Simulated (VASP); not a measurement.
Wanted: the native input for a VASP 6.6.1 run.

```
Task                   : single point
Functional             : PBE
Potentials or basis    : VASP PAW PBE potentials, release 64 (Gd, Al, N)
Cutoff                 : 520 eV
k mesh                 : 4 × 4 × 4
Occupations            : gaussian, width 0.1 eV
Spin                   : collinear spin, ferromagnetic start
Starting moments       : [7.0, 0.0, 0.0, 0.0, 0.0, 0.0] μB
Dipole correction      : no
Further INCAR settings : ALGO = Normal; EDIFF = 1e-07; NBANDS = 32
```

The structure of GdAl2N3 lies in POSCAR:

```
GdAl2N3
1.0
    7.4335316883      0.0000000000      0.0000000000
    0.0000000000      7.4335316883      0.0000000000
    0.0000000000      0.0000000000      3.6346426594
Gd Al N
1 2 3
Direct
    0.0000000000      0.0000000000      0.5000000000
    0.0000000000      0.5000000000      0.5000000000
    0.5000000000      0.0000000000      0.5000000000
    0.0000000000      0.5000000000      0.0000000000
    0.5000000000      0.0000000000      0.0000000000
    0.0000000000      0.0000000000      0.0000000000
```

The cell was generated, and may not be a known phase.

One way to write it, as run:

INCAR

```
PREC = Accurate
ENCUT = 520
EDIFF = 1E-7
ISMEAR = 0
SIGMA = 0.1
LREAL = F
LASPH = T
NELM = 150
ALGO = Normal
ISIF = 2
LWAVE = F
LCHARG = F
ISPIN = 2
MAGMOM = 7 0 0 0 0 0
LORBIT = 11
LMAXMIX = 6
GGA = PE
NBANDS = 32
```

KPOINTS

```
Automatic mesh
0
Gamma
  4 4 4
```

Potentials or basis: VASP PAW PBE potentials, release 64 (Gd, Al, N).

Command:

```sh
$ cat potpaw_PBE.64/Gd/POTCAR potpaw_PBE.64/Al/POTCAR potpaw_PBE.64/N/POTCAR > POTCAR
$ mpirun -np 1 vasp_std > vasp.out
```

Results of the run:

```
Pressure                                              : 0.4 GPa
Net moment                                            : 6.08 μB per cell
Site moments                                          : Gd +6.17; Al -0.02; N +0.00, -0.24 (each value once) μB
Valence electrons inside the program's atomic spheres : Gd 15.82; Al 0.77; N 3.63, 3.86 (each value once)
```

Caveat: the k points lie up to 0.43 Å⁻¹ apart; a cell with one magnetic atom can't hold antiferromagnetic order, which such compounds often take.

Run time: 13 min on 1 thread of AMD EPYC 9R45 96-Core Processor (Zen 5), on a shared host, peak memory 0.45 GiB.
